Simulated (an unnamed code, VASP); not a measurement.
One calculation of ZrO2, two programs

```
CELL_PARAMETERS angstrom
-2.00695 2.00695 5.34753
2.00695 -2.00695 5.34753
2.00695 2.00695 -5.34753
ATOMIC_POSITIONS crystal
Zr 0.75000 0.25000 0.50000
Zr 0.00000 0.00000 0.00000
O 0.54863 0.04863 0.50000
O 0.79863 0.79863 0.00000
O 0.20137 0.20137 0.00000
O 0.95137 0.45137 0.50000
```

Alike in both runs: task single point; functional PBEsol; k mesh 6 × 6 × 6; no spin polarisation.

```csv
,VASP,unnamed code
version,VASP 6.6.1,unnamed code
potentials or method,"VASP PAW PBE potentials, release 64 (Zr_sv, O)","plane waves, PAW"
plane-wave cutoff (eV),600,420
occupations,"gaussian, width 0.01 eV",fixed
valence electrons in the cell,48,48
```

The unnamed code gave:

| Property | Result |
| --- | --- |
| gap on the k mesh at the Fermi level (eV) | 3.87 |
| pressure (GPa) | -2.2 |
| traceless stress, the component that is largest in VASP (GPa) | -0.14 |
| rms of the force components (eV/Å) | 0.023 |

Task: What did VASP give for the same quantities?

Result: gap on the k mesh at the Fermi level (eV): 3.87; pressure (GPa): -2.0; traceless stress, the component that is largest in VASP (GPa): -0.10; rms of the force components (eV/Å): 0.020.

VASP's potentials were made for PBE, not for PBEsol. Atom by atom the forces differ by 0.002 eV/Å (rms over components).

Cost of the runs:

|  | VASP | unnamed code |
| --- | --- | --- |
| wall time | not given | 2.8 s |
| run on | 1 core | 4 threads |
| processor | Intel Xeon 8259CL | Arm Neoverse V1 |
| launch command | `mpirun -np 1 vasp_std > vasp.out` | `dft run input.yaml --threads 4 --pin off --max-ram 4608MiB --backend cpu --events-out ev --progress --plain --runs-dir out` |

Each run was timed once on a host shared with other jobs, which can slow it. A run may also have computed things that aren't shown. The unnamed code was a development build. These times show the scale of the cost.
